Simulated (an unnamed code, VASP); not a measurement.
## Two plane-wave programs on InF

```
In F
1.0
     0.00000    2.23797    2.23797
     2.23797    0.00000    2.23797
     2.23797    2.23797    0.00000
In F
1 1
Direct
  0.00000 0.00000 0.00000
  0.25000 0.25000 0.25000
```

Change from the starting cell: volume scaled by 0.45, PAW files.

Alike in both runs: task single point; functional PBEsol; k mesh 14 × 14 × 14; occupations fermi-dirac, width 0.08 eV; no spin polarisation.

```csv
,VASP,unnamed code
version,VASP 6.6.1,unnamed code
potentials or method,"VASP PAW PBE potentials, release 64 (In_d, F)","PAW with the unnamed code's default frozen-core files, scalar-relativistic"
plane-wave cutoff (eV),520,420
valence electrons in the cell,20,20
```

The unnamed code gave:

- pressure (GPa): 127.5

Task: What did VASP give for the same quantities?

Result: Pressure (GPa): 129.4.

VASP's potentials were made for PBE, not for PBEsol. Both programs put the cell under a high pressure, so it lies far from rest at this level.

Noted on VASP's run: the cell as given lies far from equilibrium.

Time and hardware:

|  | VASP | unnamed code |
| --- | --- | --- |
| wall time | not given | 5.9 s |
| run on | 1 core | 1 thread |
| processor | Intel Xeon 8481C | Arm Neoverse V1 |
| launch command | `mpirun -np 1 vasp_std > vasp.out` | `dft run input.yaml --threads 1 --pin off --max-ram 2048MiB --backend cpu --events-out ev --progress --plain --runs-dir out` |

Each time is that of a single run on a host shared with other jobs, which can slow it. A run may also have computed things that aren't shown. The unnamed code was a development build.
